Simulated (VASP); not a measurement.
The system is GaAs.

```
As Ga
1.0
     0.00000    2.88229    2.88229
     2.88229    0.00000    2.88229
     2.88229    2.88229    0.00000
As Ga
1 1
Direct
  0.75000 0.75000 0.75000
  0.00000 0.00000 0.00000
```

Base run:

- Program: VASP 6.6.1
- Functional: PBE
- Dispersion: D3(BJ)
- Potentials or basis: VASP PAW PBE potentials, release 64 (As, Ga_d)
- Cutoff: 520 eV
- k mesh: 8 × 8 × 8
- Occupations: fermi-dirac, width 0.05 eV
- Spin: no spin polarisation

Its results: pressure -2.6 GPa.

Question: After a change of settings the same cell gave: pressure -5.1 GPa. Which change was it?
A. functional from PBE to r2SCAN; dispersion from D3(BJ) to none
B. functional from PBE to PBEsol
C. functional from PBE to r2SCAN
D. functional from PBE to PBEsol; dispersion from D3(BJ) to none

Answer: B.

PBEsol binds more tightly than PBE, so the same cell stands under less pressure.

Caveats: the PAW data sets were made with another functional, which shifts forces and pressure a little (some runs); pairwise dispersion overbinds metals, which lowers pressure and volume (some runs).

Wall-clock times with 2 atoms in the input: PBE+D3(BJ) single point, 12 s; PBEsol+D3(BJ) single point, 29 s; PBEsol single point, 57 s; r2SCAN+D3(BJ) single point, 58 s; r2SCAN single point, 79 s. They ran on one MPI rank of various AMD EPYC and Intel Xeon processors. This isn't a like-for-like benchmark. The hosts were shared, so the times are rough.
